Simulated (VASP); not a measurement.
CaO: single point with PBE

CaO:

```xyz
2
Lattice="0.0000 2.4154 2.4154 2.4154 0.0000 2.4154 2.4154 2.4154 0.0000" Properties=species:S:1:pos:R:3 pbc="T T T"
Ca    0.0000    0.0000    0.0000
O     2.4154    2.4154    2.4154
```

| Item | Value |
| --- | --- |
| Program | VASP 6.6.1 |
| Task | single point |
| Functional | PBE |
| Potentials or basis | VASP PAW PBE potentials, release 64 (Ca_sv, O) |
| Cutoff | 520 eV |
| k mesh | 8 × 8 × 8 |
| Occupations | gaussian, width 0.02 eV |
| Spin | no spin polarisation |
| Dipole correction | no |
| k mesh for the DOS | 12 × 12 × 12 |
| Occupations for the DOS | tetrahedron |
| Further INCAR settings | ALGO = Normal; EDIFF = 1e-06; NBANDS = 15 |

The valence electrons inside the program's atomic spheres are Ca 8.21; O 5.00.

Levels at points of the mesh, in eV from the valence-band top:
```tsv
k point	band 5	band 6	band 7	band 8	band 9	band 10	band 11	band 12
(0.00, 0.00, 0.00)	-15.50	0.00	0.00	0.00	4.59	6.19	6.19	6.19
(0.50, 0.00, 0.00)	-14.37	-2.60	-1.17	-1.17	6.98	8.27	8.27	8.39
(0.50, 0.50, 0.00)	-15.26	-1.31	-0.38	-0.38	3.64	7.93	8.81	9.43
```

It took 15 s on 1 thread of Intel(R) Xeon(R) 6975P-C (Granite Rapids), with other jobs on the host, peak memory 0.17 GiB.
